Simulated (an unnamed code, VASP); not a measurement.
# PbF2 in VASP and in the unnamed code

The input INCAR:

```
SYSTEM = PbF2
ALGO = Normal
EDIFF = 1E-6
ENCUT = 520
GGA = PE
ISIF = 2
ISMEAR = 0
IVDW = 12
LASPH = .True.
LCHARG = .False.
LREAL = .False.
LWAVE = .False.
NBANDS = 21
NELM = 100
PREC = Accurate
SIGMA = 0.05
```

KPOINTS

```
k-points
0
Gamma
  8 8 8
  0 0 0
```

The input POSCAR:

```
PbF2
1.0
    0.0000000000      2.9698500000      2.9698500000
    2.9698500000      0.0000000000      2.9698500000
    2.9698500000      2.9698500000      0.0000000000
Pb F
1 2
Direct
    0.0336717343     -0.0336717343     -0.0336717343
    0.2500000000      0.2500000000      0.2500000000
    0.7500000000      0.7500000000      0.7500000000
```

Input for the unnamed code:

```yaml
crystal:
  lattice:
    - [0.0, 2.96985, 2.96985]
    - [2.96985, 0.0, 2.96985]
    - [2.96985, 2.96985, 0.0]
  atoms:
    - { symbol: Pb, position: [0.0336717343, -0.0336717343, -0.0336717343] }
    - { symbol: F, position: [0.25, 0.25, 0.25] }
    - { symbol: F, position: [0.75, 0.75, 0.75] }
basis:
  ecutwfc: 420
kpoints:
  mp_grid: { grid: [8, 8, 8] }
hamiltonian:
  xc: pbe
  dispersion: d3bj
scf:
  occupations: { method: gaussian, width: 0.05 }
output:
  forces: true
  stress: true
  eigenvalues: true
```

Alike in both runs: task single point; functional PBE; dispersion D3(BJ); k mesh 8 × 8 × 8; occupations gaussian, width 0.05 eV; no spin polarisation.

```csv
,VASP,unnamed code
version,VASP 6.6.1,unnamed code
potentials or method,"VASP PAW PBE potentials, release 64 (Pb_d, F)","scalar-relativistic, plane waves, PAW"
plane-wave cutoff (eV),520,420
valence electrons in the cell,28,28
```

The unnamed code gave:

* gap on the k mesh at the Fermi level (eV): 4.38
* least direct gap on the mesh (eV): 4.60
* pressure (GPa): 1.7
* traceless stress, the component that is largest in VASP (GPa): 0.14
* rms of the force components (eV/Å): 0.144

What did VASP give for the same quantities?

gap on the k mesh at the Fermi level (eV): 4.37; least direct gap on the mesh (eV): 4.60; pressure (GPa): 1.5; traceless stress, the component that is largest in VASP (GPa): 0.12; rms of the force components (eV/Å): 0.148.

Atom by atom the forces differ by 0.004 eV/Å (rms over components).

Spin-orbit coupling is off throughout.

Time and hardware:

- unnamed code: 5.3 s of wall time on 1 thread (processor not recorded), started by `dft run input.yaml --threads 1 --pin off --max-ram 1228MiB --backend cpu --events-out ev --progress --plain --runs-dir out`.

Each time is that of a single run on a host shared with other jobs, which can slow it. A run may also have computed things that aren't shown. The unnamed code was a development build.
